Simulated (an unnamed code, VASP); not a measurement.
**One calculation of BP2, two programs**

```
B P
1.0
    -2.92125    2.92125    2.43165
     2.92125   -2.92125    2.43165
     2.92125    2.92125   -2.43165
B P
2 4
Direct
  0.25000 0.25000 0.00000
  0.75000 0.75000 0.00000
  0.66700 0.16700 0.83400
  0.16700 0.33300 0.50000
  0.33300 0.83300 0.16600
  0.83300 0.66700 0.50000
```

Alike in both runs: task relaxation of cell and atoms; functional PBE; k mesh 6 × 6 × 6; occupations gaussian, width 0.1 eV; no spin polarisation.

|  | VASP | unnamed code |
| --- | --- | --- |
| version | VASP 6.6.1 | unnamed code |
| potentials or method | VASP PAW PBE potentials, release 64 (B, P), cutoff 600 eV | scalar-relativistic, plane waves, PAW |
| valence electrons in the cell | 26 | 26 |

VASP gave:

```
gap on the k mesh at the Fermi level, each at its own relaxed structure (eV) : none
relaxed volume (Å³/atom)                                                     : 11.46
relaxed length of the cell vector where the two differ most in proportion (Å)              : 4.500
```

Problem. What did the unnamed code give for the same quantities?

Solution. gap on the k mesh at the Fermi level, each at its own relaxed structure (eV): none; relaxed volume (Å³/atom): 11.49; relaxed length of the cell vector where the two differ most in proportion (Å): 4.502.

A gap of «none» marks a metal or a gap that the smearing closes.

Noted on VASP's run: the volume moved by over 15 %.

Run times:

|  | VASP | unnamed code |
| --- | --- | --- |
| wall time | not given | 13 s |
| run on | 1 core | 1 thread |
| processor | Intel Xeon Platinum 8559C (Emerald Rapids) | Arm Neoverse V2 |
| launch command | `mpirun -np 1 vasp_std > vasp.out` | `dft run input.yaml --threads 1 --pin off --max-ram 2560MiB --backend cpu --events-out ev --progress --plain --runs-dir out` |

Each time is that of a single run on a host shared with other jobs, which can slow it. The unnamed code's time covers its whole relaxation, of 5 steps. The unnamed code was a development build.
